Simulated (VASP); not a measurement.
MoSe2, 3 atoms in the cell. The cell holds a slab with vacuum, 3 atoms: a = 3.464 Å, b = 3.464 Å, c = 18.000 Å, α = 90.00°, β = 90.00°, γ = 120.00°. 

* Program: VASP 6.6.1
* Task: single point
* Functional: r2SCAN
* Potentials or basis: VASP PAW PBE potentials, release 64 (Mo_sv, Se)
* Cutoff: 440 eV
* k mesh: 6 × 6 × 1
* Occupations: fermi-dirac, width 0.05 eV
* Spin: no spin polarisation
* Dipole correction: no
* Further INCAR settings: ALGO = Normal; EDIFF = 1e-06; NBANDS = 20

Potentials or basis: VASP PAW PBE potentials, release 64 (Mo_sv, Se).

The run is started by

```console
$ cat potpaw_PBE.64/Mo_sv/POTCAR potpaw_PBE.64/Se/POTCAR > POTCAR
$ cp INCAR.step1 INCAR
$ mpirun -np 1 vasp_std > vasp.out
$ cp INCAR.step2 INCAR
$ mpirun -np 1 vasp_std > vasp.out
```

Hardware: 1 thread of Intel Xeon 6975P-C, on a shared host.

How long does it take, and how much memory?

It took 110 s on 1 thread of Intel Xeon 6975P-C (shared host), peak memory 0.28 GiB. Counts: k points 7.
